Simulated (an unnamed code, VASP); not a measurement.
HfSi in VASP and in the unnamed code

```
Hf Si
1.0
     6.81982    0.00000    0.00000
     0.00000    3.74650    0.00000
     0.00000    0.00000    5.19320
Hf Si
4 4
Direct
  0.17529 0.25000 0.12560
  0.32471 0.75000 0.62560
  0.67529 0.25000 0.37440
  0.82471 0.75000 0.87440
  0.04287 0.25000 0.63866
  0.45713 0.75000 0.13866
  0.54287 0.25000 0.86134
  0.95713 0.75000 0.36134
```

Alike in both runs: functional r2SCAN; k mesh 5 × 9 × 7; occupations fermi-dirac, width 0.1 eV; no spin polarisation.

The unnamed code relaxed the structure, and its values are those at the end. VASP's run is a single point on that final structure, the one shown.

|  | VASP | unnamed code |
| --- | --- | --- |
| version | VASP 6.6.1 | unnamed code |
| potentials or method | VASP PAW PBE potentials, release 64 (Hf_pv, Si), cutoff 520 eV | PAW plane waves |
| valence electrons in the cell | 56 | 120 |

The unnamed code gave:

| Item | Value |
| --- | --- |
| pressure (GPa) | 3.4 |

Question: What did VASP give for the same quantities?

Answer: Pressure (GPa): 3.0.

VASP's potentials were made for PBE, not for r2SCAN. With one functional, cell and mesh, what is left measures potentials, basis and numerics. VASP's potentials hold 56 valence electrons a cell and the unnamed code's 120, so a difference there can come from the potentials and not from the codes. The unnamed code's warnings: stress scf threshold loose.

Neither program's run includes spin-orbit coupling.

Time and hardware:

- unnamed code: 165 s of wall time on 2 threads of an Intel Xeon Platinum 8488C (Sapphire Rapids), started by `dft run input.yaml --threads 2 --pin off --max-ram 5632MiB --backend cpu --events-out ev --progress --plain --runs-dir out`.

Each run was timed once on a shared host, so it is rough. The unnamed code's time covers its whole relaxation, of 5 steps. The unnamed code was a development build.
